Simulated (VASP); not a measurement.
A run of VASP 6.6.1:

INCAR

```
ALGO = Normal ; EDIFF = 1E-6
ENCUT = 600 ; GGA = PE
GGA_COMPAT = False ; ISIF = 2
ISMEAR = 0 ; ISYM = 0
LASPH = True ; LCHARG = False
LREAL = False ; LWAVE = False
NBANDS = 45 ; NELM = 120
PREC = Accurate ; SIGMA = 0.01
```

File KPOINTS:

```
Automatic mesh
0
Gamma
  1 1 2
  0.25 0.25 0.25
```

The input POSCAR:

```
Si3N4
1.0
    7.6633883341      0.0000000029      0.0000000000
   -3.8316941696      6.6366889750      0.0000000000
    0.0000000000      0.0000000000      2.9261390000
Si N
6 8
Direct
    0.2310993367      0.8249884733      0.7500000000
    0.4061108633      0.2310993367      0.2500000000
    0.8249884733      0.5938891367      0.2500000000
    0.1750115267      0.4061108633      0.7500000000
    0.5938891367      0.7689006633      0.7500000000
    0.7689006633      0.1750115267      0.2500000000
    0.3333333333      0.6666666667      0.7500000000
    0.6666666667      0.3333333333      0.2500000000
    0.9691753800      0.6699950300      0.7500000000
    0.2991803500      0.9691753800      0.2500000000
    0.6699950300      0.7008196500      0.2500000000
    0.3300049700      0.2991803500      0.7500000000
    0.0308246200      0.3300049700      0.2500000000
    0.7008196500      0.0308246200      0.7500000000
```

Potentials or basis: VASP PAW PBE potentials, release 64 (Si, N).

Command:

```sh
$ cat potpaw_PBE.64/Si/POTCAR potpaw_PBE.64/N/POTCAR > POTCAR
$ mpirun -np 1 vasp_std > vasp.out
```

Hardware: 1 thread of Intel Xeon 8481C (shared host).

Task: Estimate the wall time of this run.

Result: Wall time 3.3 min on 1 thread of Intel Xeon 8481C, with other jobs on the host, peak memory 0.31 GiB. Counts: scf iterations 15, k points 12.
